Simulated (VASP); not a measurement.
# MnO (rocksalt type) in VASP: further runs

Runs on MnO (rocksalt type). Level: PBE. Tasks: electric field gradients.

Everything below comes from runs of VASP 6.6.1. Logs are shortened: lines on timing, memory, paths and dates and some standing lists are left out, and cuts for length are marked.

## (1) The cell of the first run

Symmetry: I4/mmm, No. 139, tetragonal system. Conventional cell: a = 3.108 Å, b = 3.108 Å, c = 4.528 Å, α = 90.00°, β = 90.00°, γ = 90.00°. Mn (site symmetry 4/mmm) has 6 O at 2.20 to 2.26 Å within 2.9 Å. Within 2.9 Å of O (site symmetry 4/mmm) lie 6 Mn at 2.20 to 2.26 Å.

## (2) Electric field gradients, PBE, collinear spin, ferromagnetic start (z stretched by +2 % at fixed volume)

The input, INCAR:

```
ALGO = Normal
EDIFF = 1E-8
ENCUT = 520
GGA = PE
ISIF = 2
ISMEAR = -1
ISPIN = 2
LASPH = True
LCHARG = False
LEFG = True
LMAXMIX = 4
LORBIT = 11
LREAL = False
LWAVE = False
MAGMOM = 4 0
NBANDS = 20
NELM = 150
PREC = Accurate
SIGMA = 0.05
```

The input, KPOINTS:

```
k-points
0
Gamma
  13 13 13
```

The input, POSCAR:

```
MnO
1.0
    0.0000000000      2.1978370907      2.2641007882
    2.1978370907      0.0000000000      2.2641007882
    2.1978370907      2.1978370907      0.0000000000
Mn O
1 1
Direct
    0.0000000000      0.0000000000      0.0000000000
    0.5000000000      0.5000000000      0.5000000000
```

Potentials or basis: VASP PAW PBE potentials, release 64 (Mn_pv, O).

Launch:

```bash
> cat potpaw_PBE.64/Mn_pv/POTCAR potpaw_PBE.64/O/POTCAR > POTCAR
> mpirun -np 1 vasp_std > vasp.out
```

OUTCAR:

```text
EDIFF = 1E-8
   ENCUT = 520
   GGA = PE
   ISIF = 2
   ISMEAR = -1
   ISPIN = 2
   LASPH = True
   LORBIT = 11
   LREAL = False
   NELM = 150
   PREC = Accurate

 ion  position               nearest neighbor table
   1  0.000  0.000  0.000-   2 2.20   2 2.20   2 2.20   2 2.20   2 2.26   2 2.26
   2  0.500  0.500  0.500-   1 2.20   1 2.20   1 2.20   1 2.20   1 2.26   1 2.26

  LATTYP: Found a body centered tetragonal cell.
 ALAT       =     3.1082110216
 C/A-ratio  =     1.4568513994

  Lattice vectors:

 A1 = (  -2.1978370907,   0.0000000000,   2.2641007882)
 A2 = (   2.1978370907,   0.0000000000,   2.2641007882)
 A3 = (   0.0000000000,   2.1978370907,  -2.2641007882)

Analysis of symmetry for initial positions (statically):
=====================================================================
 Subroutine PRICEL returns:
 Original cell was already a primitive cell.

 Routine SETGRP: Setting up the symmetry group for a
 body centered tetragonal supercell.

 Subroutine GETGRP returns: Found 16 space group operations
 (whereof 16 operations were pure point group operations)
 out of a pool of 16 trial point group operations.

The static configuration has the point symmetry D_4h.

Analysis of symmetry for dynamics (positions and initial velocities):
=====================================================================
 Subroutine PRICEL returns:
 Original cell was already a primitive cell.

 Routine SETGRP: Setting up the symmetry group for a
 body centered tetragonal supercell.

 Subroutine GETGRP returns: Found 16 space group operations
 (whereof 16 operations were pure point group operations)
 out of a pool of 16 trial point group operations.

The dynamic configuration has the point symmetry D_4h.

Analysis of structural, dynamic, and magnetic symmetry:
=====================================================================
 Subroutine PRICEL returns:
 Original cell was already a primitive cell.

 Routine SETGRP: Setting up the symmetry group for a
 body centered tetragonal supercell.

 Subroutine GETGRP returns: Found 16 space group operations
 (whereof 16 operations were pure point group operations)
 out of a pool of 16 trial point group operations.

The overall configuration has the point symmetry D_4h.

 Subroutine INISYM returns: Found 16 space group operations
 (whereof 16 operations are pure point group operations),
 and found     1 'primitive' translations

----------------------------------------------------------------------------------------

                                     Primitive cell

  volume of cell :      21.8734

  direct lattice vectors                    reciprocal lattice vectors
     0.000000000  2.197837091  2.264100788    -0.227496388  0.227496388  0.220838225
     2.197837091  0.000000000  2.264100788     0.227496388 -0.227496388  0.220838225
     2.197837091  2.197837091  0.000000000     0.227496388  0.227496388 -0.220838225

  length of vectors
     3.155414435  3.155414435  3.108211022     0.390229080  0.390229080  0.390229080

  position of ions in fractional coordinates (direct lattice)
     0.000000000  0.000000000  0.000000000
     0.500000000  0.500000000  0.500000000

  ion indices of the primitive-cell ions
   primitive index   ion index
                 1           1
                 2           2

----------------------------------------------------------------------------------------

 KPOINTS: k-points

Automatic generation of k-mesh.
 Grid dimensions read from file:
 generate k-points for:   13   13   13

 Generating k-lattice:

[... 51 lines left out ...]
 SYSTEM =  unknown system
   PREC   = accura    normal or accurate (medium, high low for compatibility)
   ISTART =      0    job   : 0-new  1-cont  2-samecut
   ICHARG =      2    charge: 1-file 2-atom 10-const
   ISPIN  =      2    spin polarized calculation?
   LNONCOLLINEAR =      F non collinear calculations
   LSORBIT =      F    spin-orbit coupling
   LASPH  =      T    aspherical Exc in radial PAW
   ENCUT  =  520.0 eV  38.22 Ry    6.18 a.u.   5.87  5.87  5.78*2*pi/ulx,y,z
   NELM   =    150;   NELMIN=  2; NELMDL= -5     # of ELM steps
   EDIFF  = 0.1E-07   stopping-criterion for ELM
   LREAL  =      F    real-space projection
   EDIFFG = 0.1E-06   stopping-criterion for IOM
   NSW    =      0    number of steps for IOM
   IBRION =     -1    ionic relax: 0-MD 1-quasi-New 2-CG
   NFREE  =      0    steps in history (QN), initial steepest desc. (CG)
   ISIF   =      2    stress and relaxation
   ISYM   =      2    0-nonsym 1-usesym 2-fastsym
   POTIM  = 0.5000    time-step for ionic-motion
   TEBEG  =    0.0;   TEEND  =   0.0 temperature during run
   PSTRESS=    0.0 pullay stress
   NELECT =      19.0000    total number of electrons
   NUPDOWN=      -1.0000    fix difference up-down
   EMIN   =  10.00;   EMAX   =-10.00  energy-range for DOS
   EFERMI =   0.00;   METHOD = LEGACY
   ISMEAR =    -1;   SIGMA  =   0.05  broadening in eV -4-tet -1-fermi 0-gaus
   EFERMI_NEDOS =   21; number of points for ismear=-14 and -15
   IALGO  =     38    algorithm
   IMIX   =      4    mixing-type and parameters
     AMIX     =   0.40;   BMIX     =  1.00
     AMIX_MAG =   1.60;   BMIX_MAG =  1.00
  volume/ion in A,a.u.               =      10.94        73.80
  Fermi-wavevector in a.u.,A,eV,Ry     =   1.562022  2.951793 33.197023  2.439912
  Thomas-Fermi vector in A             =   2.665001
   LORBIT       =     11    0 simple, 1 ext, 2 COOP (PROOUT), +10 PAW based schemes
   GGA     = PE    functional components
   LHFCALC =     F    Hartree Fock is set to
   AEXX    =    0.0000 exact exchange contribution
   IVDW    =     0    specifies the selected vdW correction
   LEPSILON=     F    determine dielectric tensor
   LRPA    =     F    only Hartree local field effects (RPA)
 spin polarized calculation
  energy-cutoff  :      520.00
  volume of cell :       21.87
 maximum number of plane-waves:       604
   NGX = 11   NGY = 11   NGZ = 11

 number of electron      18.9999994 magnetization       4.7403069

 Free energy of the ion-electron system (eV)
  ---------------------------------------------------
  ext. energy  EPLUGINS =         0.00000000
  ---------------------------------------------------
  free energy    TOTEN  =       -16.40674614 eV

  energy without entropy =      -16.39957563  energy(sigma->0) =      -16.40316089

 E-fermi :   7.5945     XC(G=0): -11.8888

 val. band max:        7.5925016989   @ k =   0.2308   0.0000   0.2308
 cond. band min:       7.5995465244   @ k =  -0.3846   0.2308   0.0000
 fundamental gap:      0.0070448255
 Fermi energy:         7.5944903153

 spin component 1

 k-point     1 :       0.0000    0.0000    0.0000
  band No.  band energies     occupation
      1     -42.7787      1.00000
      2     -42.7787      1.00000
      3     -42.7722      1.00000
      4     -12.7251      1.00000
      5       3.7973      1.00000
      6       3.7973      1.00000
[... 541 lines left out ...]
     19      30.2217      0.00000
     20      30.9533      0.00000

 [... further k-points ...]

 spin component 2

 k-point     1 :       0.0000    0.0000    0.0000
  band No.  band energies     occupation
      1     -38.1530      1.00000
      2     -38.1530      1.00000
      3     -38.1052      1.00000
      4     -12.2890      1.00000
      5       4.1593      1.00000
      6       4.1593      1.00000
[... 541 lines left out ...]
     19      31.4081      0.00000
     20      31.7556      0.00000

 [... further k-points ...]
[... 5 lines left out ...]
  --------------------------------------------------------------------------------------
  -------------------------------------------------------------------------------------
  Total        0.0111333      0.0111333      0.1066240      0.0000000     -0.0000000     -0.0000000
  in kB        0.8154893      0.8154893      7.8099592      0.0000000     -0.0000000     -0.0000000
  external PRESSURE =       3.1469793 kB  Pullay stress =       0.0000000 kB

 VOLUME and BASIS-vectors are now :
 -----------------------------------------------------------------------------
  energy-cutoff  :      520.00
  volume of cell :       21.87
      direct lattice vectors                 reciprocal lattice vectors
     0.000000000  2.197837091  2.264100788    -0.227496388  0.227496388  0.220838225
     2.197837091  0.000000000  2.264100788     0.227496388 -0.227496388  0.220838225
     2.197837091  2.197837091  0.000000000     0.227496388  0.227496388 -0.220838225

 POSITION                                       TOTAL-FORCE (eV/Angst)
 -----------------------------------------------------------------------------------
      0.00000      0.00000      0.00000        -0.000000      0.000000      0.000000
      2.19784      2.19784      2.26410         0.000000     -0.000000      0.000000
 -----------------------------------------------------------------------------------
    total drift:                                0.000000     -0.000000     -0.000000

  FREE ENERGIE OF THE ION-ELECTRON SYSTEM (eV)
  ---------------------------------------------------
  free  energy   TOTEN  =       -16.4067461436 eV

  energy  without entropy=      -16.3995756282  energy(sigma->0) =      -16.40316089

 Electric field gradients (V/A^2)
---------------------------------------------------------------------
 ion       V_xx      V_yy      V_zz      V_xy      V_xz      V_yz
---------------------------------------------------------------------
   1      -3.494    -3.494     6.987     0.006     0.002     0.002
   2       3.107     3.107    -6.214    -0.000     0.000     0.000
---------------------------------------------------------------------

 Electric field gradients after diagonalization (V/A^2)
 (convention: |V_zz| > |V_xx| > |V_yy|)
----------------------------------------------------------------------
 ion       V_xx      V_yy      V_zz     asymmetry (V_yy - V_xx)/ V_zz
----------------------------------------------------------------------
   1      -3.499    -3.488     6.987       0.002
   2       3.107     3.106    -6.214       0.000
----------------------------------------------------------------------

           NMR quadrupolar parameters

 Cq : quadrupolar parameter    Cq=e*Q*V_zz/h
 eta: asymmetry parameters     (V_yy - V_xx)/ V_zz
 Q  : nuclear electric quadrupole moment in mb (millibarn)
----------------------------------------------------------------------
 ion       Cq(MHz)       eta       Q (mb)
----------------------------------------------------------------------
   1       0.017       0.002       1.000
   2      -0.015       0.000       1.000
----------------------------------------------------------------------

 total charge

# of ion       s       p       d       tot
------------------------------------------
    1        0.204   6.178   4.979  11.361
    2        1.561   3.416   0.000   4.977
--------------------------------------------------
tot          1.765   9.594   4.979  16.338

 magnetization (x)

# of ion       s       p       d       tot
------------------------------------------
    1        0.035   0.026   4.248   4.308
    2        0.030   0.169   0.000   0.199
--------------------------------------------------
tot          0.065   0.194   4.248   4.507
```

Run time: 89 s. Hardware: 1 thread of Intel Xeon Platinum 8488C (Sapphire Rapids), shared host; peak memory 0.25 GiB.

What came out:

```
Free energy                                           : -16.4067 eV
Pressure                                              : 0.3 GPa
Net moment                                            : 4.74 μB per cell
Site moments                                          : Mn +4.31; O +0.20 μB
Largest electric field gradient by atom               : Mn +7.0; O -6.2 V/Å²
Valence electrons inside the program's atomic spheres : Mn 11.36; O 4.98
```

Electric field gradients, principal values (V/Å²):
```csv
atom,least,middle,greatest (by size)
1 Mn,-3.488,-3.499,6.987
2 O,3.106,3.107,-6.214
```

Caveat: without QUAD_EFG the Cq values of the log hold for a quadrupole moment of 1 mb, not for the nuclei; a cell with one magnetic atom can't hold antiferromagnetic order, which such compounds often take; semilocal functionals often make such compounds metallic where correlation or magnetic order opens a gap, which also shifts bond lengths.

## (3) Electric field gradients, PBE, collinear spin, ferromagnetic start (atom 2 (O) moved by [0.0, 0.0, 0.03] A)

The input, INCAR:

```
PREC = Accurate
ENCUT = 520
EDIFF = 1E-8
ISMEAR = -1
SIGMA = 0.05
LREAL = False
LASPH = True
NELM = 150
ALGO = Normal
ISIF = 2
LWAVE = False
LCHARG = False
ISPIN = 2
MAGMOM = 4 0
LORBIT = 11
LMAXMIX = 4
GGA = PE
LEFG = True
NBANDS = 20
```

The input, KPOINTS:

```
regular mesh
0
Gamma
  13 13 13
```

The input, POSCAR:

```
MnO
1.0
    0.0000000000      2.2197066550      2.2197066550
    2.2197066550      0.0000000000      2.2197066550
    2.2197066550      2.2197066550      0.0000000000
Mn O
1 1
Direct
    0.0000000000      0.0000000000      0.0000000000
    0.5067576497      0.5067576497      0.4932423503
```

Potentials or basis: VASP PAW PBE potentials, release 64 (Mn_pv, O).

Launch:

```bash
> cat potpaw_PBE.64/Mn_pv/POTCAR potpaw_PBE.64/O/POTCAR > POTCAR
> mpirun -np 1 vasp_std > vasp.out
```

OUTCAR:

```text
PREC = Accurate
   ENCUT = 520
   EDIFF = 1E-8
   ISMEAR = -1
   LREAL = False
   LASPH = True
   NELM = 150
   ISIF = 2
   ISPIN = 2
   LORBIT = 11
   GGA = PE

 ion  position               nearest neighbor table
   1  0.000  0.000  0.000-   2 2.19   2 2.22   2 2.22   2 2.22   2 2.22   2 2.25
   2  0.507  0.507  0.493-   1 2.19   1 2.22   1 2.22   1 2.22   1 2.22   1 2.25

  LATTYP: Found a face centered cubic cell.
 ALAT       =     4.4394133100

  Lattice vectors:

 A1 = (   0.0000000000,   2.2197066550,   2.2197066550)
 A2 = (   2.2197066550,   0.0000000000,   2.2197066550)
 A3 = (   2.2197066550,   2.2197066550,   0.0000000000)

Analysis of symmetry for initial positions (statically):
=====================================================================
 Subroutine PRICEL returns:
 Original cell was already a primitive cell.

 Routine SETGRP: Setting up the symmetry group for a
 face centered cubic supercell.

 Subroutine GETGRP returns: Found  8 space group operations
[... 1321 lines left out ...]
    total drift:                                0.000001      0.000001     -0.000037

  FREE ENERGIE OF THE ION-ELECTRON SYSTEM (eV)
  ---------------------------------------------------
  free  energy   TOTEN  =       -16.4038208761 eV

  energy  without entropy=      -16.3950740562  energy(sigma->0) =      -16.39944747

 Electric field gradients (V/A^2)
---------------------------------------------------------------------
 ion       V_xx      V_yy      V_zz      V_xy      V_xz      V_yz
---------------------------------------------------------------------
   1       0.151     0.151    -0.303     0.004     0.004     0.004
   2       0.032     0.032    -0.064     0.002     0.002     0.002
---------------------------------------------------------------------

 Electric field gradients after diagonalization (V/A^2)
 (convention: |V_zz| > |V_xx| > |V_yy|)
----------------------------------------------------------------------
 ion       V_xx      V_yy      V_zz     asymmetry (V_yy - V_xx)/ V_zz
----------------------------------------------------------------------
   1       0.155     0.148    -0.303       0.024
   2       0.034     0.030    -0.064       0.064
----------------------------------------------------------------------

           NMR quadrupolar parameters

 Cq : quadrupolar parameter    Cq=e*Q*V_zz/h
 eta: asymmetry parameters     (V_yy - V_xx)/ V_zz
 Q  : nuclear electric quadrupole moment in mb (millibarn)
----------------------------------------------------------------------
 ion       Cq(MHz)       eta       Q (mb)
----------------------------------------------------------------------
   1      -0.001       0.024       1.000
   2      -0.000       0.064       1.000
----------------------------------------------------------------------

 total charge

# of ion       s       p       d       tot
------------------------------------------
    1        0.204   6.177   4.978  11.359
    2        1.561   3.415   0.000   4.977
--------------------------------------------------
tot          1.765   9.593   4.978  16.336

 magnetization (x)

# of ion       s       p       d       tot
------------------------------------------
    1        0.034   0.026   4.252   4.312
    2        0.030   0.169   0.000   0.199
--------------------------------------------------
tot          0.065   0.194   4.252   4.511
```

stdout:

```text
POSCAR found type information on POSCAR MnO
 POSCAR found :  2 types and       2 ions
 scaLAPACK will be used
 LDA part: xc-table for (Slater+PW92), standard interpolation
 POSCAR, INCAR and KPOINTS ok, starting setup
 FFT: planning ... GRIDC
 FFT: planning ... GRID_SOFT
 FFT: planning ... GRID
 WAVECAR not read
 entering main loop
ion   1

ion   2
```

Wall time 76 s (1 thread of Intel Xeon Platinum 8488C (Sapphire Rapids), shared host); peak memory 0.25 GiB.

Results:

```
Free energy                                           : -16.4038 eV
Pressure                                              : 0.3 GPa
Largest force                                         : 0.117 eV/Å
Net moment                                            : 4.75 μB per cell
Site moments                                          : Mn +4.31; O +0.20 μB
Largest electric field gradient by atom               : Mn -0.3; O -0.1 V/Å²
Valence electrons inside the program's atomic spheres : Mn 11.36; O 4.98
```

Forces on the atoms (eV/Å):
```
Mn   0.000  0.000  0.117
O    0.000  0.000 -0.117
```

Stress tensor (GPa, compression positive):
```
0.26 0.00 0.00
0.00 0.26 0.00
0.00 0.00 0.42
```

Levels at points of the mesh, in eV from the Fermi level:
Spin up:
```csv
k point,band 8,band 9,band 10,band 11,band 12,band 13,band 14,band 15,band 16,band 17
"(0.00, 0.00, 0.00)",-3.21,-3.19,-3.19,-2.68,-2.65,-0.49,13.99,16.37,16.37,16.38
```
Spin down:
| k point | band 5 | band 6 | band 7 | band 8 | band 9 | band 10 |
| --- | --- | --- | --- | --- | --- | --- |
| (0.00, 0.00, 0.00) | -3.39 | -3.39 | -3.39 | 0.73 | 0.73 | 0.73 |

Electric field gradients, principal values (V/Å²):
```
atom  least  middle  greatest (by size)
1 Mn  0.148   0.155              -0.303
 2 O  0.030   0.034              -0.064
```

Caveat: the cell differs from its parent crystal (atom 2 (O) moved by [0.0, 0.0, 0.03] A); without QUAD_EFG the Cq values of the log hold for a quadrupole moment of 1 mb, not for the nuclei; a cell with one magnetic atom can't hold antiferromagnetic order, which such compounds often take; semilocal functionals often make such compounds metallic where correlation or magnetic order opens a gap, which also shifts bond lengths.

[end of part 1 of 2]
